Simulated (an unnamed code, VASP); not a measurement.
**Two plane-wave programs on SnTe**

The input INCAR:

```
  PREC = Accurate
  ENCUT = 520
  EDIFF = 1E-6
  ISMEAR = 0
  SIGMA = 0.15
  LREAL = F
  LASPH = T
  NELM = 60
  ALGO = Normal
  ISIF = 2
  LWAVE = F
  LCHARG = T
  LELF = T
  LVHAR = T
  NBANDS = 17
```

Contents of KPOINTS:

```
regular mesh
0
Gamma
  12 12 12
```

Contents of POSCAR:

```
SnTe
1.0
    3.3189950000      0.0000000000      0.0000000000
    0.0000000000      3.9047000000      0.0000000000
    0.0000000000      0.0000000000      3.9047000000
Sn Te
1 1
Direct
    0.0000000000      0.0000000000      0.0000000000
    0.5000000000      0.5000000000      0.5000000000
```

Input for the unnamed code:

```yaml
crystal:
  lattice:
    - [3.318995, 0.0, 0.0]
    - [0.0, 3.9047, 0.0]
    - [0.0, 0.0, 3.9047]
  atoms:
    - { symbol: Sn, position: [0.0, 0.0, 0.0] }
    - { symbol: Te, position: [0.5, 0.5, 0.5] }
basis:
  ecutwfc: 420
kpoints:
  mp_grid: { grid: [12, 12, 12] }
hamiltonian:
  xc: lda
scf:
  occupations: { method: gaussian, width: 0.15 }
output:
  forces: true
  stress: true
  eigenvalues: true
```

Change from the starting cell: strain -0.1500 x Voigt [1, 0, 0, 0, 0, 0], atoms carried along.

Alike in both runs: task single point; functional LDA; k mesh 12 × 12 × 12; occupations gaussian, width 0.15 eV; no spin polarisation.

```csv
,VASP,unnamed code
version,VASP 6.6.1,unnamed code
potentials or method,"VASP PAW LDA potentials, release 64 (Sn_d, Te)","scalar-relativistic, plane waves, PAW"
plane-wave cutoff (eV),520,420
valence electrons in the cell,20,30
```

|  | VASP | unnamed code | unnamed code less VASP |
| --- | --- | --- | --- |
| gap on the k mesh at the Fermi level (eV) | none | none | - |
| pressure (GPa) | 5.1 | 5.0 | -0.06 |
| traceless stress, the component that is largest in VASP (GPa) | 1.90 | 1.85 | -0.048 |

LDA's correlation is that of Perdew and Zunger in VASP and of Perdew and Wang (1992) in the unnamed code. A gap of «none» marks a metal or a gap that the smearing closes. VASP's potentials hold 20 valence electrons a cell and the unnamed code's 30, so a difference there can come from the potentials and not from the codes.

Spin-orbit coupling is off throughout.
